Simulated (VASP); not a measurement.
# Cr: single point with PBE

Slab: Cr, a slab with vacuum.

```
Cr
1.0
     2.46629    0.00000    0.00000
    -0.82210    2.32524    0.00000
     0.00000    0.00000   27.08232
Cr
7
Direct
  0.50000 0.50000 0.27979
  0.00000 0.00000 0.35091
  0.50000 0.50000 0.42567
  0.00000 0.00000 0.50000
  0.50000 0.50000 0.57433
  0.00000 0.00000 0.64909
  0.50000 0.50000 0.72021
```

```yaml
Program: VASP 6.6.1
Task: single point
Functional: PBE
Potentials_or_basis: VASP PAW PBE potentials, release 64 (Cr_pv)
Cutoff: 520 eV
k_mesh: 15 × 15 × 1
Occupations: gaussian, width 0.1 eV
Spin: no spin polarisation
```

- Largest force: 0.021 eV/Å
- Band gap on the k mesh: zero (band 42 reaches 4.42 eV, above the bottom of band 43 at 2.94 eV)

Forces on the atoms (eV/Å):
```
Cr   0.000  0.000 -0.001
Cr   0.000  0.000  0.021
Cr   0.000  0.000 -0.003
Cr   0.000  0.000  0.000
Cr   0.000  0.000  0.003
Cr   0.000  0.000 -0.021
Cr   0.000  0.000  0.001
```

Levels at points of the mesh, in eV from the Fermi level:
```csv
k point,band 40,band 41,band 42,band 43,band 44,band 45
"(0.00, 0.00, 0.00)",-0.89,-0.82,-0.53,-0.38,0.04,0.49
```

Wall time 13 min on 1 thread of Intel(R) Xeon(R) Platinum 8559C (Emerald Rapids), on a shared host, peak memory 0.47 GiB.

Caveat: the run has no spin polarisation. Spin polarisation is off, so any magnetic state and its effect on volume and gap are missing.
